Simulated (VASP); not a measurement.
# SnSe (Pnma) in VASP: single point with PBE

Aim: the single point of SnSe with PBE.

Everything below comes from runs of VASP 6.6.1. Logs are shortened: lines on timing, memory, paths and dates and some standing lists are left out, and cuts for length are marked.

## (1) The cell of the first run

The structure is orthorhombic, space group Pnma (No. 62). Conventional cell: a = 11.785 Å, b = 4.205 Å, c = 4.567 Å, α = 90.00°, β = 90.00°, γ = 90.00°. Within 3.8 Å of Sn (site symmetry m) lie 6 Se at 2.79 to 3.54 Å and 2 Sn at 3.70 Å. Se (site symmetry m) has 6 Sn at 2.79 to 3.54 Å within 3.7 Å.

## (2) Single point, PBE

INCAR

```
SYSTEM = SnSe
PREC = Accurate
ENCUT = 520
EDIFF = 1E-7
ISMEAR = 0
SIGMA = 0.01
LREAL = .False.
LASPH = .True.
NELM = 100
ALGO = Normal
ISIF = 2
LWAVE = .False.
LCHARG = .False.
GGA = PE
NBANDS = 50
```

KPOINTS

```
Automatic mesh
0
Gamma
  4 8 6
  0 0 0
```

POSCAR

```
SnSe
1.0
   11.7847581484      0.0000000000      0.0000000000
    0.0000000000      4.2053941412      0.0000000000
    0.0000000000      0.0000000000      4.5672799474
Sn Se
4 4
Direct
    0.6211841701      0.7500000000      0.3836029433
    0.8788158299      0.2500000000      0.8836029433
    0.3788158299      0.2500000000      0.6163970567
    0.1211841701      0.7500000000      0.1163970567
    0.1451509846      0.2500000000      0.5239132406
    0.6451509846      0.2500000000      0.9760867594
    0.3548490154      0.7500000000      0.0239132406
    0.8548490154      0.7500000000      0.4760867594
```

Potentials or basis: VASP PAW PBE potentials, release 64 (Sn_d, Se).

The run is started by

```
cat potpaw_PBE.64/Sn_d/POTCAR potpaw_PBE.64/Se/POTCAR > POTCAR
mpirun -np 1 vasp_std > vasp.out
```

OUTCAR:

```text
SYSTEM = SnSe
   PREC = Accurate
   ENCUT = 520
   EDIFF = 1E-7
   ISMEAR = 0
   LREAL = .False.
   LASPH = .True.
   NELM = 100
   ISIF = 2
   GGA = PE

 ion  position               nearest neighbor table
   1  0.621  0.750  0.384-   8 2.79   6 2.82   6 2.82   3 3.70   3 3.70
   2  0.879  0.250  0.884-   6 2.79   8 2.82   8 2.82   4 3.70   4 3.70
   3  0.379  0.250  0.616-   5 2.79   7 2.82   7 2.82   1 3.70   1 3.70
   4  0.121  0.750  0.116-   7 2.79   5 2.82   5 2.82   2 3.70   2 3.70
   5  0.145  0.250  0.524-   3 2.79   4 2.82   4 2.82
   6  0.645  0.250  0.976-   2 2.79   1 2.82   1 2.82
   7  0.355  0.750  0.024-   4 2.79   3 2.82   3 2.82
   8  0.855  0.750  0.476-   1 2.79   2 2.82   2 2.82

  LATTYP: Found a simple orthorhombic cell.
 ALAT       =     4.2053941412
 B/A-ratio  =     1.0860527680
 C/A-ratio  =     2.8022957546

  Lattice vectors:

 A1 = (   0.0000000000,   4.2053941412,   0.0000000000)
 A2 = (   0.0000000000,   0.0000000000,   4.5672799474)
 A3 = (  11.7847581484,   0.0000000000,   0.0000000000)

Analysis of symmetry for initial positions (statically):
=====================================================================
 Subroutine PRICEL returns:
 Original cell was already a primitive cell.

 Routine SETGRP: Setting up the symmetry group for a
 simple orthorhombic supercell.

 Subroutine GETGRP returns: Found  8 space group operations
 (whereof  2 operations were pure point group operations)
 out of a pool of  8 trial point group operations.

The static configuration has the point symmetry S_2 .
 The point group associated with its full space group is D_2h.

Analysis of symmetry for dynamics (positions and initial velocities):
=====================================================================
 Subroutine PRICEL returns:
 Original cell was already a primitive cell.

 Routine SETGRP: Setting up the symmetry group for a
 simple orthorhombic supercell.

 Subroutine GETGRP returns: Found  8 space group operations
 (whereof  2 operations were pure point group operations)
 out of a pool of  8 trial point group operations.

The dynamic configuration has the point symmetry S_2 .
 The point group associated with its full space group is D_2h.

 Subroutine INISYM returns: Found  8 space group operations
 (whereof  2 operations are pure point group operations),
 and found     1 'primitive' translations

----------------------------------------------------------------------------------------

                                     Primitive cell

  volume of cell :     226.3524

  direct lattice vectors                    reciprocal lattice vectors
    11.784758148  0.000000000  0.000000000     0.084855369  0.000000000  0.000000000
     0.000000000  4.205394141  0.000000000     0.000000000  0.237789840  0.000000000
     0.000000000  0.000000000  4.567279947     0.000000000  0.000000000  0.218948698

  length of vectors
    11.784758148  4.205394141  4.567279947     0.084855369  0.237789840  0.218948698

  position of ions in fractional coordinates (direct lattice)
     0.621184170  0.750000000  0.383602943
     0.878815830  0.250000000  0.883602943
     0.378815830  0.250000000  0.616397057
     0.121184170  0.750000000  0.116397057
     0.145150985  0.250000000  0.523913241
     0.645150985  0.250000000  0.976086759
     0.354849015  0.750000000  0.023913241
     0.854849015  0.750000000  0.476086759

  ion indices of the primitive-cell ions
   primitive index   ion index
                 1           1
                 2           2
                 3           3
                 4           4
                 5           5
                 6           6
                 7           7
                 8           8

----------------------------------------------------------------------------------------

 KPOINTS: Automatic mesh

Automatic generation of k-mesh.
 Grid dimensions read from file:
 generate k-points for:    4    8    6

 Generating k-lattice:

  Cartesian coordinates                     Fractional coordinates (reciprocal lattice)
     0.021213842  0.000000000  0.000000000     0.250000000  0.000000000  0.000000000
     0.000000000  0.029723730  0.000000000     0.000000000  0.125000000  0.000000000
     0.000000000  0.000000000  0.036491450     0.000000000  0.000000000  0.166666667

  Length of vectors
     0.021213842  0.029723730  0.036491450

  Shift w.r.t. Gamma in fractional coordinates (k-lattice)
     0.000000000  0.000000000  0.000000000

 Subroutine IBZKPT returns following result:
 ===========================================

 Found     60 irreducible k-points:

 Following reciprocal coordinates:
            Coordinates               Weight
  0.000000  0.000000  0.000000      1.000000
  0.250000  0.000000  0.000000      2.000000
  0.500000  0.000000  0.000000      1.000000
  0.000000  0.125000  0.000000      2.000000
  0.250000  0.125000  0.000000      4.000000
  0.500000  0.125000  0.000000      2.000000
[... 16 lines left out ...]
  0.250000  0.250000  0.166667      8.000000
  0.500000  0.250000  0.166667      4.000000
 [... further k-points ...]
   k-points           NKPTS =     60   k-points in BZ     NKDIM =     60   number of bands    NBANDS=     50
   number of dos      NEDOS =    301   number of ions     NIONS =      8
   total plane-waves  NPLWV = 103680
   dimension x,y,z NGX =    90 NGY =   32 NGZ =   36
   dimension x,y,z NGXF=   180 NGYF=   64 NGZF=   72
   ions per type =               4   4
   NGX,Y,Z   is equivalent  to a cutoff of  12.70, 12.65, 13.10 a.u.
   NGXF,Y,Z  is equivalent  to a cutoff of  25.39, 25.30, 26.21 a.u.
 SYSTEM =  SnSe
   PREC   = accura    normal or accurate (medium, high low for compatibility)
   ISTART =      0    job   : 0-new  1-cont  2-samecut
   ICHARG =      2    charge: 1-file 2-atom 10-const
   ISPIN  =      1    spin polarized calculation?
   LNONCOLLINEAR =      F non collinear calculations
   LSORBIT =      F    spin-orbit coupling
   LASPH  =      T    aspherical Exc in radial PAW
   ENCUT  =  520.0 eV  38.22 Ry    6.18 a.u.  21.91  7.82  8.49*2*pi/ulx,y,z
   NELM   =    100;   NELMIN=  2; NELMDL= -5     # of ELM steps
   EDIFF  = 0.1E-06   stopping-criterion for ELM
   LREAL  =      F    real-space projection
   EDIFFG = 0.1E-05   stopping-criterion for IOM
   NSW    =      0    number of steps for IOM
   IBRION =     -1    ionic relax: 0-MD 1-quasi-New 2-CG
   NFREE  =      0    steps in history (QN), initial steepest desc. (CG)
   ISIF   =      2    stress and relaxation
   ISYM   =      2    0-nonsym 1-usesym 2-fastsym
   POTIM  = 0.5000    time-step for ionic-motion
   TEBEG  =    0.0;   TEEND  =   0.0 temperature during run
   PSTRESS=    0.0 pullay stress
   NELECT =      80.0000    total number of electrons
   NUPDOWN=      -1.0000    fix difference up-down
   EMIN   =  10.00;   EMAX   =-10.00  energy-range for DOS
   EFERMI =   0.00;   METHOD = LEGACY
   ISMEAR =     0;   SIGMA  =   0.01  broadening in eV -4-tet -1-fermi 0-gaus
   EFERMI_NEDOS =   21; number of points for ismear=-14 and -15
   IALGO  =     38    algorithm
   IMIX   =      4    mixing-type and parameters
     AMIX     =   0.40;   BMIX     =  1.00
     AMIX_MAG =   1.60;   BMIX_MAG =  1.00
  volume/ion in A,a.u.               =      28.29       190.94
  Fermi-wavevector in a.u.,A,eV,Ry     =   1.157470  2.187302 18.228232  1.339737
  Thomas-Fermi vector in A             =   2.294081
   LORBIT       =      0    0 simple, 1 ext, 2 COOP (PROOUT), +10 PAW based schemes
   GGA     = PE    functional components
   LHFCALC =     F    Hartree Fock is set to
   AEXX    =    0.0000 exact exchange contribution
   IVDW    =     0    specifies the selected vdW correction
   LEPSILON=     F    determine dielectric tensor
   LRPA    =     F    only Hartree local field effects (RPA)
 non-spin polarized calculation
 Gauss-broadening in eV      SIGMA  =   0.01
  energy-cutoff  :      520.00
  volume of cell :      226.35
 maximum number of plane-waves:      6125
 NGX is ok and might be reduce to    90

 number of electron      79.9999979 magnetization

 Free energy of the ion-electron system (eV)
  ---------------------------------------------------
  ext. energy  EPLUGINS =         0.00000000
  ---------------------------------------------------
  free energy    TOTEN  =       -32.88885067 eV

  energy without entropy =      -32.88885067  energy(sigma->0) =      -32.88885067

 E-fermi :   4.8716     XC(G=0):  -9.4208

 val. band max:        4.8083402102   @ k =   0.0000   0.0000   0.3333
 cond. band min:       5.4737506891   @ k =   0.0000   0.3750   0.0000
 fundamental gap:      0.6654104789
 Fermi energy:         4.8716390765

 k-point     1 :       0.0000    0.0000    0.0000
  band No.  band energies     occupation
      1     -16.4830      2.00000
      2     -16.4755      2.00000
      3     -16.4715      2.00000
      4     -16.4694      2.00000
      5     -16.4690      2.00000
      6     -16.4663      2.00000
[... 42 lines left out ...]
     49       9.4303      0.00000
     50       9.5189      0.00000

 k-point     2 :       0.2500    0.0000    0.0000
  band No.  band energies     occupation
      1     -16.4820      2.00000
      2     -16.4768      2.00000
      3     -16.4711      2.00000
      4     -16.4693      2.00000
      5     -16.4692      2.00000
      6     -16.4674      2.00000
[... 42 lines left out ...]
     49       9.6078      0.00000
     50       9.7310      0.00000

 k-point     3 :       0.5000    0.0000    0.0000
  band No.  band energies     occupation
      1     -16.4796      2.00000
      2     -16.4796      2.00000
      3     -16.4702      2.00000
      4     -16.4702      2.00000
      5     -16.4685      2.00000
      6     -16.4685      2.00000
[... 1102 lines left out ...]
     49       8.8779      0.00000
     50       9.4201      0.00000

 k-point    24 :       0.5000    0.2500    0.1667
  band No.  band energies     occupation
      1     -16.4766      2.00000
      2     -16.4766      2.00000
      3     -16.4731      2.00000
      4     -16.4731      2.00000
      5     -16.4663      2.00000
      6     -16.4663      2.00000
[... 42 lines left out ...]
     49       9.0077      0.00000
     50       9.0077      0.00000

 [... further k-points ...]
[... 5 lines left out ...]
  --------------------------------------------------------------------------------------
  -------------------------------------------------------------------------------------
  Total        0.0201162      0.0335289      0.0221805      0.0000000      0.0000000      0.0000000
  in kB        0.1423877      0.2373255      0.1569990      0.0000000      0.0000000      0.0000000
  external PRESSURE =       0.1789041 kB  Pullay stress =       0.0000000 kB

 VOLUME and BASIS-vectors are now :
 -----------------------------------------------------------------------------
  energy-cutoff  :      520.00
  volume of cell :      226.35
      direct lattice vectors                 reciprocal lattice vectors
    11.784758148  0.000000000  0.000000000     0.084855369  0.000000000  0.000000000
     0.000000000  4.205394141  0.000000000     0.000000000  0.237789840  0.000000000
     0.000000000  0.000000000  4.567279947     0.000000000  0.000000000  0.218948698

 POSITION                                       TOTAL-FORCE (eV/Angst)
 -----------------------------------------------------------------------------------
      7.32051      3.15405      1.75202        -0.009712     -0.000000      0.010181
     10.35663      1.05135      4.03566         0.009712     -0.000000      0.010181
      4.46425      1.05135      2.81526         0.009712      0.000000     -0.010181
      1.42813      3.15405      0.53162        -0.009712      0.000000     -0.010181
      1.71057      1.05135      2.39286        -0.003451     -0.000000      0.010014
      7.60295      1.05135      4.45806        -0.003451     -0.000000     -0.010014
      4.18181      3.15405      0.10922         0.003451     -0.000000      0.010014
     10.07419      3.15405      2.17442         0.003451     -0.000000     -0.010014
 -----------------------------------------------------------------------------------
    total drift:                               -0.000000      0.000000      0.000000

  FREE ENERGIE OF THE ION-ELECTRON SYSTEM (eV)
  ---------------------------------------------------
  free  energy   TOTEN  =       -32.8888506743 eV

  energy  without entropy=      -32.8888506743  energy(sigma->0) =      -32.88885067
```

Run time: 12 min. Hardware: 1 thread of Intel Xeon Platinum 8488C (Sapphire Rapids), shared host; peak memory 0.64 GiB.

What came out:

```yaml
Free_energy: -32.8889 eV
Pressure: 0.0 GPa
Largest_force: 0.014 eV/Å
Band_gap_on_the_k_mesh: 0.67 eV (least direct gap 0.94 eV)
```

Forces on the atoms (eV/Å):
```
Sn  -0.010  0.000  0.010
Sn   0.010  0.000  0.010
Sn   0.010  0.000 -0.010
Sn  -0.010  0.000 -0.010
Se  -0.003  0.000  0.010
Se  -0.003  0.000 -0.010
Se   0.003  0.000  0.010
Se   0.003  0.000 -0.010
```

Levels at points of the mesh, in eV from the valence-band top:
```
           k point  band 38  band 39  band 40  band 41  band 42  band 43
(0.00, 0.00, 0.00)    -1.12    -0.65    -0.46     0.81     2.76     2.95
(0.50, 0.00, 0.00)    -1.71    -0.50    -0.50     2.49     2.49     2.66
(0.00, 0.50, 0.00)    -0.90    -0.83    -0.83     1.12     1.12     1.22
(0.50, 0.50, 0.00)    -0.99    -0.99    -0.99     1.41     1.41     1.41
(0.00, 0.00, 0.50)    -0.75    -0.23    -0.23     1.26     1.26     1.64
(0.50, 0.00, 0.50)    -0.45    -0.26    -0.26     1.25     1.25     1.68
(0.00, 0.50, 0.50)    -2.13    -1.28    -1.28     2.62     2.62     3.03
(0.50, 0.50, 0.50)    -1.45    -1.45    -1.45     2.54     2.54     2.54
```

Caveat: semilocal functionals underestimate gaps, and a narrow one can read as zero; spin-orbit coupling is left out, which moves the levels of the heavy elements.
